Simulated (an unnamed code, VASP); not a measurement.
One calculation of Si, two programs

```
CELL_PARAMETERS angstrom
2.65394 0.00000 0.00000
-1.32697 2.29838 0.00000
0.00000 0.00000 2.47701
ATOMIC_POSITIONS crystal
Si 0.00000 0.00000 0.00000
```

Alike in both runs: functional PBE; k mesh 20 × 20 × 18; occupations fermi-dirac, width 0.15 eV; no spin polarisation.

The unnamed code relaxed the structure, and its values are those at the end. VASP's run is a single point on that final structure, the one shown.

|  | VASP | unnamed code |
| --- | --- | --- |
| version | VASP 6.6.1 | unnamed code |
| potentials or method | VASP PAW PBE potentials, release 64 (Si), cutoff 520 eV | plane waves, PAW |
| valence electrons in the cell | 4 | 4 |

```csv
,VASP,unnamed code,unnamed code less VASP
pressure (GPa),0.0,0.0,+0.05
```
